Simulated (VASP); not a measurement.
# Ca3SnPb (Pm-3m) in VASP: single point with PBE

Aim: the single point of Ca3SnPb with PBE.

Everything below comes from runs of VASP 6.6.1. Logs are shortened: lines on timing, memory, paths and dates and some standing lists are left out, and cuts for length are marked.

## (1) The cell of the first run

Symmetry: Pm-3m, No. 221, cubic system. Conventional cell: a = 5.188 Å, b = 5.188 Å, c = 5.188 Å, α = 90.00°, β = 90.00°, γ = 90.00°. Within 3.4 Å of Pb (site symmetry m-3m) lie 6 Ca at 2.59 Å. Within 4.8 Å of Sn (site symmetry m-3m) lie 12 Ca at 3.67 Å and 8 Pb at 4.49 Å. Ca (site symmetry 4/mmm) has 2 Pb at 2.59 Å within 3.4 Å.

## (2) Single point, PBE

Contents of INCAR:

```
  ALGO = Normal
  EDIFF = 1E-6
  ENCUT = 500
  GGA = PE
  GGA_COMPAT = F
  ISIF = 2
  ISMEAR = -1
  LASPH = T
  LCHARG = T
  LELF = T
  LREAL = F
  LVHAR = T
  LWAVE = F
  NBANDS = 37
  NELM = 120
  PREC = Accurate
  SIGMA = 0.1
```

Contents of KPOINTS:

```
k-points
0
Gamma
  7 7 7
```

Contents of POSCAR:

```
Ca3SnPb
1.0
    5.1882590000      0.0000000000      0.0000000000
    0.0000000000      5.1882590000      0.0000000000
    0.0000000000      0.0000000000      5.1882590000
Pb Sn Ca
1 1 3
Direct
    0.5000000000      0.5000000000      0.5000000000
    0.0000000000      0.0000000000      0.0000000000
    0.0000000000      0.5000000000      0.5000000000
    0.5000000000      0.0000000000      0.5000000000
    0.5000000000      0.5000000000      0.0000000000
```

Potentials or basis: VASP PAW PBE potentials, release 64 (Pb_d, Sn_d, Ca_sv).

Run with:

```console
> cat potpaw_PBE.64/Pb_d/POTCAR potpaw_PBE.64/Sn_d/POTCAR potpaw_PBE.64/Ca_sv/POTCAR > POTCAR
> mpirun -np 1 vasp_std > vasp.out
```

OUTCAR:

```text
EDIFF = 1E-6
   ENCUT = 500
   GGA = PE
   ISIF = 2
   ISMEAR = -1
   LASPH = T
   LREAL = F
   NELM = 120
   PREC = Accurate

 ion  position               nearest neighbor table
   1  0.500  0.500  0.500-   3 2.59   4 2.59   5 2.59   5 2.59   4 2.59   3 2.59
   2  0.000  0.000  0.000-
   3  0.000  0.500  0.500-   1 2.59   1 2.59
   4  0.500  0.000  0.500-   1 2.59   1 2.59
   5  0.500  0.500  0.000-   1 2.59   1 2.59

  LATTYP: Found a simple cubic cell.
 ALAT       =     5.1882590000

  Lattice vectors:

 A1 = (   5.1882590000,   0.0000000000,   0.0000000000)
 A2 = (   0.0000000000,   5.1882590000,   0.0000000000)
 A3 = (   0.0000000000,   0.0000000000,   5.1882590000)

Analysis of symmetry for initial positions (statically):
=====================================================================
 Subroutine PRICEL returns:
 Original cell was already a primitive cell.

 Routine SETGRP: Setting up the symmetry group for a
 simple cubic supercell.

 Subroutine GETGRP returns: Found 48 space group operations
 (whereof 48 operations were pure point group operations)
 out of a pool of 48 trial point group operations.

The static configuration has the point symmetry O_h .

Analysis of symmetry for dynamics (positions and initial velocities):
=====================================================================
 Subroutine PRICEL returns:
 Original cell was already a primitive cell.

 Routine SETGRP: Setting up the symmetry group for a
 simple cubic supercell.

 Subroutine GETGRP returns: Found 48 space group operations
 (whereof 48 operations were pure point group operations)
 out of a pool of 48 trial point group operations.

The dynamic configuration has the point symmetry O_h .

 Subroutine INISYM returns: Found 48 space group operations
 (whereof 48 operations are pure point group operations),
 and found     1 'primitive' translations

----------------------------------------------------------------------------------------

                                     Primitive cell

  volume of cell :     139.6577

  direct lattice vectors                    reciprocal lattice vectors
     5.188259000  0.000000000  0.000000000     0.192742883  0.000000000  0.000000000
     0.000000000  5.188259000  0.000000000     0.000000000  0.192742883  0.000000000
     0.000000000  0.000000000  5.188259000     0.000000000  0.000000000  0.192742883

  length of vectors
     5.188259000  5.188259000  5.188259000     0.192742883  0.192742883  0.192742883

  position of ions in fractional coordinates (direct lattice)
     0.500000000  0.500000000  0.500000000
     0.000000000  0.000000000  0.000000000
     0.000000000  0.500000000  0.500000000
     0.500000000  0.000000000  0.500000000
     0.500000000  0.500000000  0.000000000

  ion indices of the primitive-cell ions
   primitive index   ion index
                 1           1
                 2           2
                 3           3
                 4           4
                 5           5

----------------------------------------------------------------------------------------

 KPOINTS: k-points

Automatic generation of k-mesh.
 Grid dimensions read from file:
 generate k-points for:    7    7    7

 Generating k-lattice:

  Cartesian coordinates                     Fractional coordinates (reciprocal lattice)
     0.027534698  0.000000000  0.000000000     0.142857143  0.000000000  0.000000000
     0.000000000  0.027534698  0.000000000     0.000000000  0.142857143  0.000000000
     0.000000000  0.000000000  0.027534698     0.000000000  0.000000000  0.142857143

  Length of vectors
     0.027534698  0.027534698  0.027534698

  Shift w.r.t. Gamma in fractional coordinates (k-lattice)
     0.000000000  0.000000000  0.000000000

 Subroutine IBZKPT returns following result:
 ===========================================

 Found     20 irreducible k-points:

 Following reciprocal coordinates:
            Coordinates               Weight
  0.000000  0.000000  0.000000      1.000000
  0.142857  0.000000  0.000000      6.000000
  0.285714  0.000000  0.000000      6.000000
  0.428571  0.000000  0.000000      6.000000
  0.142857  0.142857  0.000000     12.000000
  0.285714  0.142857  0.000000     24.000000
[... 12 lines left out ...]
  0.428571  0.428571  0.285714     24.000000
  0.428571  0.428571  0.428571      8.000000
   k-points           NKPTS =     20   k-points in BZ     NKDIM =     20   number of bands    NBANDS=     37
   number of dos      NEDOS =    301   number of ions     NIONS =      5
   total plane-waves  NPLWV =  64000
   dimension x,y,z NGX =    40 NGY =   40 NGZ =   40
   dimension x,y,z NGXF=    80 NGYF=   80 NGZF=   80
   ions per type =               1   1   3
   NGX,Y,Z   is equivalent  to a cutoff of  12.82, 12.82, 12.82 a.u.
   NGXF,Y,Z  is equivalent  to a cutoff of  25.63, 25.63, 25.63 a.u.
 SYSTEM =  unknown system
   PREC   = accura    normal or accurate (medium, high low for compatibility)
   ISTART =      0    job   : 0-new  1-cont  2-samecut
   ICHARG =      2    charge: 1-file 2-atom 10-const
   ISPIN  =      1    spin polarized calculation?
   LNONCOLLINEAR =      F non collinear calculations
   LSORBIT =      F    spin-orbit coupling
   LASPH  =      T    aspherical Exc in radial PAW
   ENCUT  =  500.0 eV  36.75 Ry    6.06 a.u.   9.46  9.46  9.46*2*pi/ulx,y,z
   NELM   =    120;   NELMIN=  2; NELMDL= -5     # of ELM steps
   EDIFF  = 0.1E-05   stopping-criterion for ELM
   LREAL  =      F    real-space projection
   EDIFFG = 0.1E-04   stopping-criterion for IOM
   NSW    =      0    number of steps for IOM
   IBRION =     -1    ionic relax: 0-MD 1-quasi-New 2-CG
   NFREE  =      0    steps in history (QN), initial steepest desc. (CG)
   ISIF   =      2    stress and relaxation
   ISYM   =      2    0-nonsym 1-usesym 2-fastsym
   POTIM  = 0.5000    time-step for ionic-motion
   TEBEG  =    0.0;   TEEND  =   0.0 temperature during run
   PSTRESS=    0.0 pullay stress
   NELECT =      58.0000    total number of electrons
   NUPDOWN=      -1.0000    fix difference up-down
   EMIN   =  10.00;   EMAX   =-10.00  energy-range for DOS
   EFERMI =   0.00;   METHOD = LEGACY
   ISMEAR =    -1;   SIGMA  =   0.10  broadening in eV -4-tet -1-fermi 0-gaus
   EFERMI_NEDOS =   21; number of points for ismear=-14 and -15
   IALGO  =     38    algorithm
   IMIX   =      4    mixing-type and parameters
     AMIX     =   0.40;   BMIX     =  1.00
     AMIX_MAG =   1.60;   BMIX_MAG =  1.00
  volume/ion in A,a.u.               =      27.93       188.49
  Fermi-wavevector in a.u.,A,eV,Ry     =   1.221413  2.308136 20.297845  1.491850
  Thomas-Fermi vector in A             =   2.356596
   LORBIT       =      0    0 simple, 1 ext, 2 COOP (PROOUT), +10 PAW based schemes
   GGA     = PE    functional components
   LHFCALC =     F    Hartree Fock is set to
   AEXX    =    0.0000 exact exchange contribution
   IVDW    =     0    specifies the selected vdW correction
   LEPSILON=     F    determine dielectric tensor
   LRPA    =     F    only Hartree local field effects (RPA)
 non-spin polarized calculation
  energy-cutoff  :      500.00
  volume of cell :      139.66
 maximum number of plane-waves:      3579
 NGX is ok and might be reduce to    40

 number of electron      57.9999994 magnetization

 Free energy of the ion-electron system (eV)
  ---------------------------------------------------
  ext. energy  EPLUGINS =         0.00000000
  ---------------------------------------------------
  free energy    TOTEN  =       -10.62586899 eV

  energy without entropy =      -10.46749041  energy(sigma->0) =      -10.54667970

 E-fermi :   4.6888     XC(G=0):  -9.4465

 val. band max:        4.6804426137   @ k =   0.4286   0.2857   0.1429
 cond. band min:       4.7316713253   @ k =   0.4286   0.2857   0.0000
 fundamental gap:      0.0512287116
 Fermi energy:         4.6887546855

 k-point     1 :       0.0000    0.0000    0.0000
  band No.  band energies     occupation
      1     -35.7405      2.00000
      2     -35.7015      2.00000
      3     -35.7015      2.00000
      4     -17.0776      2.00000
      5     -17.0776      2.00000
      6     -17.0776      2.00000
[... 29 lines left out ...]
     36       6.9344      0.00000
     37       8.8566      0.00000

 k-point     2 :       0.1429    0.0000    0.0000
  band No.  band energies     occupation
      1     -35.7384      2.00000
      2     -35.7025      2.00000
      3     -35.7015      2.00000
      4     -17.1144      2.00000
      5     -17.0741      2.00000
      6     -17.0741      2.00000
[... 29 lines left out ...]
     36       7.8092      0.00000
     37       8.7108      0.00000

 k-point     3 :       0.2857    0.0000    0.0000
  band No.  band energies     occupation
      1     -35.7334      2.00000
      2     -35.7053      2.00000
      3     -35.7015      2.00000
      4     -17.2007      2.00000
      5     -17.0657      2.00000
      6     -17.0657      2.00000
[... 29 lines left out ...]
     36       8.2797      0.00000
     37       8.3763      0.00000

 k-point     4 :       0.4286    0.0000    0.0000
  band No.  band energies     occupation
      1     -35.7283      2.00000
      2     -35.7086      2.00000
      3     -35.7014      2.00000
      4     -17.2710      2.00000
      5     -17.0584      2.00000
      6     -17.0584      2.00000
[... 29 lines left out ...]
     36       8.2775      0.00000
     37       8.2775      0.00000
[... 523 lines left out ...]
      1     -35.7171      2.00000
      2     -35.7085      2.00000
      3     -35.7061      2.00000
      4     -17.3296      2.00000
      5     -17.1760      2.00000
      6     -17.1493      2.00000
[... 29 lines left out ...]
     36       8.1541      0.00000
     37       8.2550      0.00000

 k-point    19 :       0.4286    0.4286    0.2857
  band No.  band energies     occupation
      1     -35.7132      2.00000
      2     -35.7087      2.00000
      3     -35.7079      2.00000
      4     -17.3676      2.00000
      5     -17.2047      2.00000
      6     -17.1586      2.00000
[... 29 lines left out ...]
     36       8.0218      0.00000
     37       8.2952      0.00000

 k-point    20 :       0.4286    0.4286    0.4286
  band No.  band energies     occupation
      1     -35.7106      2.00000
      2     -35.7087      2.00000
      3     -35.7087      2.00000
      4     -17.4015      2.00000
      5     -17.2044      2.00000
      6     -17.2044      2.00000
[... 29 lines left out ...]
     36       7.8261      0.00000
     37       8.3474      0.00000

------------------------ aborting loop because EDIFF is reached ----------------------------------------

  FORCE on cell =-STRESS in cart. coord.  units (eV):
  Direction    XX          YY          ZZ          XY          YZ          ZX
  --------------------------------------------------------------------------------------
  -------------------------------------------------------------------------------------
  Total       17.3821275     17.3821275     17.3821275     -0.0000000     -0.0000000      0.0000000
  in kB      199.4107511    199.4107511    199.4107511     -0.0000000     -0.0000000      0.0000000
  external PRESSURE =     199.4107511 kB  Pullay stress =       0.0000000 kB

 VOLUME and BASIS-vectors are now :
 -----------------------------------------------------------------------------
  energy-cutoff  :      500.00
  volume of cell :      139.66
      direct lattice vectors                 reciprocal lattice vectors
     5.188259000  0.000000000  0.000000000     0.192742883  0.000000000  0.000000000
     0.000000000  5.188259000  0.000000000     0.000000000  0.192742883  0.000000000
     0.000000000  0.000000000  5.188259000     0.000000000  0.000000000  0.192742883

 POSITION                                       TOTAL-FORCE (eV/Angst)
 -----------------------------------------------------------------------------------
      2.59413      2.59413      2.59413         0.000000      0.000000      0.000000
      0.00000      0.00000      0.00000         0.000000      0.000000      0.000000
      0.00000      2.59413      2.59413         0.000000      0.000000      0.000000
      2.59413      0.00000      2.59413         0.000000      0.000000      0.000000
      2.59413      2.59413      0.00000         0.000000      0.000000      0.000000
 -----------------------------------------------------------------------------------
    total drift:                               -0.000000      0.000000     -0.000000

  FREE ENERGIE OF THE ION-ELECTRON SYSTEM (eV)
  ---------------------------------------------------
  free  energy   TOTEN  =       -10.6258689875 eV

  energy  without entropy=      -10.4674904114  energy(sigma->0) =      -10.54667970
```

It took 90 s on 1 thread of Intel Xeon 8481C, shared host; peak memory 0.3 GiB.

What came out:

```
Free energy            : -10.6259 eV
Pressure               : 19.9 GPa
Band gap on the k mesh : zero (bands 29 and 30 overlap by 1.80 eV)
```

Caveat: the cell stands under pressure; spin-orbit coupling is left out, which moves the levels of the heavy elements.

The gap in the log of VASP goes by the Fermi energy; the results here count the filled bands.